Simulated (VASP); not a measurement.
Write the native input for VASP 6.6.1 that does the following.

```yaml
Task: single point
Functional: PBEsol
Potentials_or_basis: VASP PAW PBE potentials, release 64 (Sn_d, O)
Cutoff: 600 eV
k_mesh: 4 × 2 × 3
Occupations: gaussian, width 0.01 eV
Spin: no spin polarisation
Dipole_correction: no
Further_INCAR_settings: ALGO = Normal; EDIFF = 1e-06; NBANDS = 28
```

The structure of SnO lies in POSCAR:

```
SnO
1.0
    3.3550050000      0.0000000000      0.0000000000
    0.0000000000      5.6741040000      0.0000000000
    0.0000000000      0.0000000000      4.2219700000
Sn O
2 2
Direct
    0.0013721878      0.2334038217      0.5137742660
    0.4988379314      0.7668589098      0.0123959319
    0.0002462579      0.8880696731      0.7326687066
    0.4981947011      0.1099808999      0.2419193204
```

These files were run (other wordings do the same):

INCAR

```
ALGO     = Normal         # electronic algorithm
EDIFF    = 1E-6           # SCF threshold, eV
ENCUT    = 600            # plane-wave cutoff, eV
GGA      = PS             # functional
GGA_COMPAT= False        
ISIF     = 2              # what is computed and relaxed
ISMEAR   = 0              # smearing method
LASPH    = True           # aspherical terms in the spheres
LCHARG   = False          # write CHGCAR
LREAL    = False          # projectors in reciprocal space
LWAVE    = False          # write WAVECAR
NBANDS   = 28             # bands
NELM     = 120            # most SCF steps
PREC     = Accurate       # precision mode
SIGMA    = 0.01           # smearing width, eV
```

KPOINTS

```
k-points
0
Gamma
  4 2 3
```

Potentials or basis: VASP PAW PBE potentials, release 64 (Sn_d, O).

Launch:

```sh
$ cat potpaw_PBE.64/Sn_d/POTCAR potpaw_PBE.64/O/POTCAR > POTCAR
$ mpirun -np 1 vasp_std > vasp.out
```

Results of the run:

```json
{
  "Pressure": "-3.5 GPa",
  "Largest force": "0.455 eV/Å",
  "Band gap on the k mesh": "1.60 eV (least direct gap 2.55 eV)"
}
```

Caveat: the k points lie up to 0.55 Å⁻¹ apart; the PAW data sets were made with another functional, which shifts forces and pressure a little; spin-orbit coupling is left out, which moves the levels of the heavy elements.

Wall time 50 s on 1 thread of Intel(R) Xeon(R) Processor (Emerald Rapids) (shared host), peak memory 0.22 GiB.
